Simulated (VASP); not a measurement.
Wanted: the native input for a VASP 6.6.1 run.

- Task: single point
- Functional: PBE
- Dispersion: D3(BJ)
- Potentials or basis: VASP PAW PBE potentials, release 64 (Se, Mo_sv)
- Cutoff: 400 eV
- k mesh: 9 × 9 × 1
- Occupations: gaussian, width 0.02 eV
- Spin: no spin polarisation
- Dipole correction: yes
- Further INCAR settings: ALGO = Normal; EDIFF = 1e-06; NBANDS = 20; NELMDL = -8

The structure of MoSe2 lies in POSCAR:

```
MoSe2
1.0
    3.3700000000      0.0000000000      0.0000000000
   -1.6850000000      2.9185056108      0.0000000000
    0.0000000000      0.0000000000     32.6832869434
Se Mo
2 1
Direct
    0.3333333333      0.6666666667      0.4496264475
    0.3333333333      0.6666666667      0.5503507108
    0.0000000000      0.0000000000      0.4999876645
```

These files were run (other wordings do the same):

INCAR

```
SYSTEM = MoSe2
  PREC = Accurate
  ENCUT = 400
  EDIFF = 1E-6
  ISMEAR = 0
  SIGMA = 0.02
  LREAL = .FALSE.
  LASPH = .TRUE.
  NELM = 120
  ALGO = Normal
  ISIF = 2
  LWAVE = .FALSE.
  LCHARG = .FALSE.
  LDIPOL = .TRUE.
  IDIPOL = 3
  DIPOL = 0.5 0.5 0.500
  GGA = PE
  IVDW = 12
  NBANDS = 20
  GGA_COMPAT = .FALSE.
  NELMDL = -8
```

KPOINTS

```
regular mesh
0
G
  9 9 1
  0 0 0
```

Potentials or basis: VASP PAW PBE potentials, release 64 (Se, Mo_sv).

Run with:

```sh
$ cat potpaw_PBE.64/Se/POTCAR potpaw_PBE.64/Mo_sv/POTCAR > POTCAR
$ mpirun -np 1 vasp_std > vasp.out
```

It gave:

```json
{
  "Largest force": "0.021 eV/Å",
  "Band gap on the k mesh": "1.30 eV",
  "Dispersion energy per atom": "-0.331 eV"
}
```

Run time: 72 s on 1 thread of Intel(R) Xeon(R) Platinum 8559C (Emerald Rapids), with other jobs on the host, peak memory 0.37 GiB.
